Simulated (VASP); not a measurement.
# BP (F-43m) in VASP: further runs

Runs on BP. Level: r2SCAN. Tasks: single point.

All numbers are computed with VASP 6.6.1; they aren't measurements. Logs are shortened: lines on timing, memory, paths and dates and some standing lists are left out, and cuts for length are marked.

## Step 1: The cell of the first run

The structure is cubic, space group F-43m (No. 216). The conventional cell has a = 4.538 Å, b = 4.538 Å, c = 4.538 Å, α = 90.00°, β = 90.00°, γ = 90.00°. Within 2.6 Å of B (site symmetry -43m) lie 4 P at 1.97 Å. P (site symmetry -43m) has 4 B at 1.97 Å within 2.6 Å.

## Step 2: Single point, r2SCAN

POSCAR reads:

```
BP
1.0
    0.0000000000      2.2690000000      2.2690000000
    2.2690000000      0.0000000000      2.2690000000
    2.2690000000      2.2690000000      0.0000000000
B P
1 1
Direct
    0.0000000000      0.0000000000      0.0000000000
    0.2500000000      0.2500000000      0.2500000000
```

INCAR.step1 reads:

```
PREC     = Accurate       # precision mode
ENCUT    = 550            # plane-wave cutoff, eV
ISMEAR   = 0              # smearing method
SIGMA    = 0.1            # smearing width, eV
LREAL    = F              # projectors in reciprocal space
LASPH    = T              # aspherical terms in the spheres
NELM     = 120            # most SCF steps
NBANDS   = 11             # bands
GGA      = PE             # functional
ALGO     = Normal         # electronic algorithm
EDIFF    = 1E-5           # SCF threshold, eV
LWAVE    = T              # write WAVECAR
LCHARG   = F              # write CHGCAR
GGA_COMPAT= F
```

INCAR.step2 reads:

```
PREC     = Accurate       # precision mode
ENCUT    = 550            # plane-wave cutoff, eV
EDIFF    = 1E-6           # SCF threshold, eV
ISMEAR   = 0              # smearing method
SIGMA    = 0.1            # smearing width, eV
LREAL    = F              # projectors in reciprocal space
LASPH    = T              # aspherical terms in the spheres
NELM     = 120            # most SCF steps
ALGO     = Normal         # electronic algorithm
ISIF     = 2              # what is computed and relaxed
LWAVE    = F              # write WAVECAR
LCHARG   = F              # write CHGCAR
METAGGA  = R2SCAN         # meta-GGA
LMIXTAU  = T            
NBANDS   = 11             # bands
ISTART   = 1            
GGA_COMPAT= F
```

KPOINTS reads:

```
regular mesh
0
Gamma
  6 6 6
```

Potentials or basis: VASP PAW PBE potentials, release 64 (B, P).

The run is started by

```
cat potpaw_PBE.64/B/POTCAR potpaw_PBE.64/P/POTCAR > POTCAR
cp INCAR.step1 INCAR
mpirun -np 1 vasp_std > vasp.out
cp INCAR.step2 INCAR
mpirun -np 1 vasp_std > vasp.out
```

OUTCAR:

```text
PREC = Accurate
   ENCUT = 550
   EDIFF = 1E-6
   ISMEAR = 0
   LREAL = F
   LASPH = T
   NELM = 120
   ISIF = 2
   METAGGA = R2SCAN
   ISTART = 1

 ion  position               nearest neighbor table
   1  0.000  0.000  0.000-   2 1.97   2 1.97   2 1.97   2 1.97
   2  0.250  0.250  0.250-   1 1.97   1 1.97   1 1.97   1 1.97

  LATTYP: Found a face centered cubic cell.
 ALAT       =     4.5380000000

  Lattice vectors:

 A1 = (   0.0000000000,   2.2690000000,   2.2690000000)
 A2 = (   2.2690000000,   0.0000000000,   2.2690000000)
 A3 = (   2.2690000000,   2.2690000000,   0.0000000000)

Analysis of symmetry for initial positions (statically):
=====================================================================
 Subroutine PRICEL returns:
 Original cell was already a primitive cell.

 Routine SETGRP: Setting up the symmetry group for a
 face centered cubic supercell.

 Subroutine GETGRP returns: Found 24 space group operations
 (whereof 24 operations were pure point group operations)
 out of a pool of 48 trial point group operations.

The static configuration has the point symmetry T_d .

Analysis of symmetry for dynamics (positions and initial velocities):
=====================================================================
 Subroutine PRICEL returns:
 Original cell was already a primitive cell.

 Routine SETGRP: Setting up the symmetry group for a
 face centered cubic supercell.

 Subroutine GETGRP returns: Found 24 space group operations
 (whereof 24 operations were pure point group operations)
 out of a pool of 48 trial point group operations.

The dynamic configuration has the point symmetry T_d .

 Subroutine INISYM returns: Found 24 space group operations
 (whereof 24 operations are pure point group operations),
 and found     1 'primitive' translations

----------------------------------------------------------------------------------------

                                     Primitive cell

  volume of cell :      23.3633

  direct lattice vectors                    reciprocal lattice vectors
     0.000000000  2.269000000  2.269000000    -0.220361393  0.220361393  0.220361393
     2.269000000  0.000000000  2.269000000     0.220361393 -0.220361393  0.220361393
     2.269000000  2.269000000  0.000000000     0.220361393  0.220361393 -0.220361393

  length of vectors
     3.208850573  3.208850573  3.208850573     0.381677128  0.381677128  0.381677128

  position of ions in fractional coordinates (direct lattice)
     0.000000000  0.000000000  0.000000000
     0.250000000  0.250000000  0.250000000

  ion indices of the primitive-cell ions
   primitive index   ion index
                 1           1
                 2           2

----------------------------------------------------------------------------------------

 KPOINTS: regular mesh

Automatic generation of k-mesh.
 Grid dimensions read from file:
 generate k-points for:    6    6    6

 Generating k-lattice:

  Cartesian coordinates                     Fractional coordinates (reciprocal lattice)
    -0.036726899  0.036726899  0.036726899     0.166666667  0.000000000  0.000000000
     0.036726899 -0.036726899  0.036726899     0.000000000  0.166666667  0.000000000
     0.036726899  0.036726899 -0.036726899     0.000000000  0.000000000  0.166666667

  Length of vectors
     0.063612855  0.063612855  0.063612855

  Shift w.r.t. Gamma in fractional coordinates (k-lattice)
     0.000000000  0.000000000  0.000000000

 Subroutine IBZKPT returns following result:
 ===========================================

 Found     16 irreducible k-points:

 Following reciprocal coordinates:
            Coordinates               Weight
  0.000000  0.000000  0.000000      1.000000
  0.166667  0.000000  0.000000      8.000000
  0.333333  0.000000  0.000000      8.000000
  0.500000  0.000000  0.000000      4.000000
  0.166667  0.166667  0.000000      6.000000
  0.333333  0.166667  0.000000     24.000000
[... 8 lines left out ...]
 -0.333333  0.333333  0.166667     24.000000
 -0.333333  0.500000  0.166667     12.000000
   k-points           NKPTS =     16   k-points in BZ     NKDIM =     16   number of bands    NBANDS=     11
   number of dos      NEDOS =    301   number of ions     NIONS =      2
   total plane-waves  NPLWV =  21952
   dimension x,y,z NGX =    28 NGY =   28 NGZ =   28
   dimension x,y,z NGXF=    56 NGYF=   56 NGZF=   56
   ions per type =               1   1
   NGX,Y,Z   is equivalent  to a cutoff of  14.51, 14.51, 14.51 a.u.
   NGXF,Y,Z  is equivalent  to a cutoff of  29.01, 29.01, 29.01 a.u.
 SYSTEM =  unknown system
   PREC   = accura    normal or accurate (medium, high low for compatibility)
   ISTART =      1    job   : 0-new  1-cont  2-samecut
   ICHARG =      0    charge: 1-file 2-atom 10-const
   ISPIN  =      1    spin polarized calculation?
   LNONCOLLINEAR =      F non collinear calculations
   LSORBIT =      F    spin-orbit coupling
   LASPH  =      T    aspherical Exc in radial PAW
   ENCUT  =  550.0 eV  40.42 Ry    6.36 a.u.   6.14  6.14  6.14*2*pi/ulx,y,z
   NELM   =    120;   NELMIN=  2; NELMDL=  0     # of ELM steps
   EDIFF  = 0.1E-05   stopping-criterion for ELM
   LREAL  =      F    real-space projection
   EDIFFG = 0.1E-04   stopping-criterion for IOM
   NSW    =      0    number of steps for IOM
   IBRION =     -1    ionic relax: 0-MD 1-quasi-New 2-CG
   NFREE  =      0    steps in history (QN), initial steepest desc. (CG)
   ISIF   =      2    stress and relaxation
   ISYM   =      2    0-nonsym 1-usesym 2-fastsym
   POTIM  = 0.5000    time-step for ionic-motion
   TEBEG  =    0.0;   TEEND  =   0.0 temperature during run
   PSTRESS=    0.0 pullay stress
   NELECT =       8.0000    total number of electrons
   NUPDOWN=      -1.0000    fix difference up-down
   EMIN   =  10.00;   EMAX   =-10.00  energy-range for DOS
   EFERMI =   0.00;   METHOD = LEGACY
   ISMEAR =     0;   SIGMA  =   0.10  broadening in eV -4-tet -1-fermi 0-gaus
   EFERMI_NEDOS =   21; number of points for ismear=-14 and -15
   IALGO  =     38    algorithm
   IMIX   =      4    mixing-type and parameters
     AMIX     =   0.40;   BMIX     =  1.00
     AMIX_MAG =   1.60;   BMIX_MAG =  1.00
  volume/ion in A,a.u.               =      11.68        78.83
  Fermi-wavevector in a.u.,A,eV,Ry     =   1.145320  2.164342 17.847562  1.311759
  Thomas-Fermi vector in A             =   2.282009
   LORBIT       =      0    0 simple, 1 ext, 2 COOP (PROOUT), +10 PAW based schemes
   METAGGA = R2SCAN    functional components
   LHFCALC =     F    Hartree Fock is set to
   AEXX    =    0.0000 exact exchange contribution
   IVDW    =     0    specifies the selected vdW correction
   LEPSILON=     F    determine dielectric tensor
   LRPA    =     F    only Hartree local field effects (RPA)
 non-spin polarized calculation
 Gauss-broadening in eV      SIGMA  =   0.10
  energy-cutoff  :      550.00
  volume of cell :       23.36
 maximum number of plane-waves:       701
 NGX is ok and might be reduce to    28

 number of electron       8.0000000 magnetization

 Free energy of the ion-electron system (eV)
  ---------------------------------------------------
  ext. energy  EPLUGINS =         0.00000000
  ---------------------------------------------------
  free energy    TOTEN  =       -17.29547749 eV

  energy without entropy =      -17.29547749  energy(sigma->0) =      -17.29547749

 E-fermi :   7.8948     XC(G=0): -11.4981

 val. band max:        7.3939213483   @ k =   0.0000   0.0000   0.0000
 cond. band min:       8.9313355766   @ k =   0.5000   0.5000   0.0000
 fundamental gap:      1.5374142283
 Fermi energy:         7.8947596198

 k-point     1 :       0.0000    0.0000    0.0000
  band No.  band energies     occupation
      1      -8.8660      2.00000
      2       7.3939      2.00000
      3       7.3939      2.00000
      4       7.3939      2.00000
      5      11.0331      0.00000
      6      11.0331      0.00000
      7      11.0331      0.00000
      8      15.4054      0.00000
      9      19.7935      0.00000
     10      20.0374      0.00000
     11      20.0374      0.00000

 k-point     2 :       0.1667    0.0000    0.0000
  band No.  band energies     occupation
      1      -8.3428      2.00000
      2       4.4085      2.00000
      3       6.6899      2.00000
      4       6.6899      2.00000
      5      11.7472      0.00000
      6      11.9970      0.00000
      7      11.9970      0.00000
      8      16.7583      0.00000
      9      18.8587      0.00000
     10      18.8587      0.00000
     11      21.0701      0.00000

 k-point     3 :       0.3333    0.0000    0.0000
  band No.  band energies     occupation
      1      -6.8537      2.00000
      2       0.3126      2.00000
      3       5.8368      2.00000
      4       5.8368      2.00000
      5      11.6497      0.00000
      6      12.5800      0.00000
      7      12.5800      0.00000
      8      18.3099      0.00000
      9      19.9115      0.00000
     10      19.9115      0.00000
     11      21.7217      0.00000

 k-point     4 :       0.5000    0.0000    0.0000
  band No.  band energies     occupation
      1      -5.3737      2.00000
      2      -2.1070      2.00000
      3       5.5288      2.00000
      4       5.5288      2.00000
      5      11.5313      0.00000
      6      12.4222      0.00000
      7      12.4222      0.00000
      8      18.3103      0.00000
      9      22.8754      0.00000
     10      22.8754      0.00000
     11      23.2526      0.00000
[... 127 lines left out ...]
 k-point    14 :       0.5000    0.3333    0.1667
  band No.  band energies     occupation
      1      -5.5630      2.00000
      2       0.4870      2.00000
      3       2.1437      2.00000
      4       3.9621      2.00000
      5      11.7440      0.00000
      6      13.3354      0.00000
      7      14.3258      0.00000
      8      17.5809      0.00000
      9      20.9949      0.00000
     10      21.7299      0.00000
     11      26.2701      0.00000

 k-point    15 :      -0.3333    0.3333    0.1667
  band No.  band energies     occupation
      1      -4.1794      2.00000
      2      -1.1990      2.00000
      3       1.6201      2.00000
      4       3.2220      2.00000
      5      12.2939      0.00000
      6      13.4893      0.00000
      7      16.6362      0.00000
      8      17.1709      0.00000
      9      18.5705      0.00000
     10      23.1586      0.00000
     11      26.0158      0.00000

 k-point    16 :      -0.3333    0.5000    0.1667
  band No.  band energies     occupation
      1      -3.4994      2.00000
      2      -1.3772      2.00000
      3       1.8453      2.00000
      4       1.9691      2.00000
      5      11.5595      0.00000
      6      12.1988      0.00000
      7      17.1612      0.00000
      8      17.8466      0.00000
      9      21.2562      0.00000
     10      24.6007      0.00000
     11      24.8576      0.00000

------------------------ aborting loop because EDIFF is reached ----------------------------------------

  FORCE on cell =-STRESS in cart. coord.  units (eV):
  Direction    XX          YY          ZZ          XY          YZ          ZX
  --------------------------------------------------------------------------------------
  -------------------------------------------------------------------------------------
  Total       -0.0806278     -0.0806278     -0.0806278     -0.0000000      0.0000000      0.0000000
  in kB       -5.5291927     -5.5291927     -5.5291927     -0.0000000      0.0000000      0.0000000
  external PRESSURE =      -5.5291927 kB  Pullay stress =       0.0000000 kB

 VOLUME and BASIS-vectors are now :
 -----------------------------------------------------------------------------
  energy-cutoff  :      550.00
  volume of cell :       23.36
      direct lattice vectors                 reciprocal lattice vectors
     0.000000000  2.269000000  2.269000000    -0.220361393  0.220361393  0.220361393
     2.269000000  0.000000000  2.269000000     0.220361393 -0.220361393  0.220361393
     2.269000000  2.269000000  0.000000000     0.220361393  0.220361393 -0.220361393

 POSITION                                       TOTAL-FORCE (eV/Angst)
 -----------------------------------------------------------------------------------
      0.00000      0.00000      0.00000         0.000000     -0.000000      0.000000
      1.13450      1.13450      1.13450        -0.000000      0.000000     -0.000000
 -----------------------------------------------------------------------------------
    total drift:                               -0.000000     -0.000000     -0.000000

  FREE ENERGIE OF THE ION-ELECTRON SYSTEM (eV)
  ---------------------------------------------------
  free  energy   TOTEN  =       -17.2954774890 eV

  energy  without entropy=      -17.2954774890  energy(sigma->0) =      -17.29547749
```

It took 51 s on 1 thread of Intel Xeon 8259CL, shared host; peak memory 0.16 GiB.

What came out:

- Free energy: -17.2955 eV
- Pressure: -0.6 GPa
- Band gap on the k mesh: 1.54 eV (least direct gap 3.64 eV)

Levels at points of the mesh, in eV from the valence-band top:
| k point | band 1 | band 2 | band 3 | band 4 | band 5 | band 6 | band 7 | band 8 | band 9 |
| --- | --- | --- | --- | --- | --- | --- | --- | --- | --- |
| (0.00, 0.00, 0.00) | -16.26 | 0.00 | 0.00 | 0.00 | 3.64 | 3.64 | 3.64 | 8.01 | 12.40 |
| (0.50, 0.00, 0.00) | -12.77 | -9.50 | -1.87 | -1.87 | 4.14 | 5.03 | 5.03 | 10.92 | 15.48 |
| (0.50, 0.50, 0.00) | -11.10 | -9.13 | -4.35 | -4.35 | 1.54 | 1.91 | 13.06 | 13.06 | 16.40 |

Caveat: the PAW data sets were made with another functional, which shifts forces and pressure a little.

## Step 3: Single point, r2SCAN (10.62 Å³/atom)

This run uses another cell than the first one, of 10.62 Å³/atom.

POSCAR reads:

```
BP
1.0
    0.0000000000      2.1980687301      2.1980687301
    2.1980687301      0.0000000000      2.1980687301
    2.1980687301      2.1980687301      0.0000000000
B P
1 1
Direct
    0.0000000000      0.0000000000      0.0000000000
    0.2500000000      0.2500000000      0.2500000000
```

INCAR.step1 reads:

```
SYSTEM = BP
PREC     = Accurate       ! precision mode
ENCUT    = 550            ! plane-wave cutoff, eV
ISMEAR   = 0              ! smearing method
SIGMA    = 0.02           ! smearing width, eV
LREAL    = .FALSE.        ! projectors in reciprocal space
LASPH    = .TRUE.         ! aspherical terms in the spheres
NELM     = 120            ! most SCF steps
NBANDS   = 11             ! bands
GGA      = PE             ! functional
ALGO     = Normal         ! electronic algorithm
EDIFF    = 1E-5           ! SCF threshold, eV
LWAVE    = .TRUE.         ! write WAVECAR
LCHARG   = .FALSE.        ! write CHGCAR
GGA_COMPAT= .FALSE.
```

INCAR.step2 reads:

```
SYSTEM = BP
PREC     = Accurate       ! precision mode
ENCUT    = 550            ! plane-wave cutoff, eV
EDIFF    = 1E-6           ! SCF threshold, eV
ISMEAR   = 0              ! smearing method
SIGMA    = 0.02           ! smearing width, eV
LREAL    = .FALSE.        ! projectors in reciprocal space
LASPH    = .TRUE.         ! aspherical terms in the spheres
NELM     = 120            ! most SCF steps
ALGO     = Normal         ! electronic algorithm
ISIF     = 2              ! what is computed and relaxed
LWAVE    = .FALSE.        ! write WAVECAR
LCHARG   = .FALSE.        ! write CHGCAR
METAGGA  = R2SCAN         ! meta-GGA
LMIXTAU  = .TRUE.       
NBANDS   = 11             ! bands
ISTART   = 1            
GGA_COMPAT= .FALSE.
```

KPOINTS reads:

```
regular mesh
0
G
  10 10 10
  0 0 0
```

Potentials or basis: VASP PAW PBE potentials, release 64 (B, P).

The run is started by

```
cat potpaw_PBE.64/B/POTCAR potpaw_PBE.64/P/POTCAR > POTCAR
cp INCAR.step1 INCAR
mpirun -np 1 vasp_std > vasp.out
cp INCAR.step2 INCAR
mpirun -np 1 vasp_std > vasp.out
```

It took 50 s on 1 thread of Intel Xeon 8259CL, shared host; peak memory 0.14 GiB.

It converged, with:

| Quantity | Value |
| --- | --- |
| Free energy | -17.2023 eV |
| Pressure | 18.4 GPa |
| Band gap on the k mesh | 1.32 eV (least direct gap 3.81 eV) |

Levels at points of the mesh, in eV from the valence-band top:
```csv
k point,band 1,band 2,band 3,band 4,band 5,band 6,band 7,band 8,band 9
"(0.00, 0.00, 0.00)",-17.16,0.00,0.00,0.00,3.81,3.81,3.81,9.58,12.93
"(0.50, 0.00, 0.00)",-13.28,-10.23,-1.98,-1.98,4.76,5.09,5.09,11.28,16.15
"(0.50, 0.50, 0.00)",-11.47,-9.65,-4.71,-4.71,1.34,1.83,14.02,14.02,17.69
```

Caveat: the cell stands under pressure; the PAW data sets were made with another functional, which shifts forces and pressure a little.

[end of part 1 of 2]
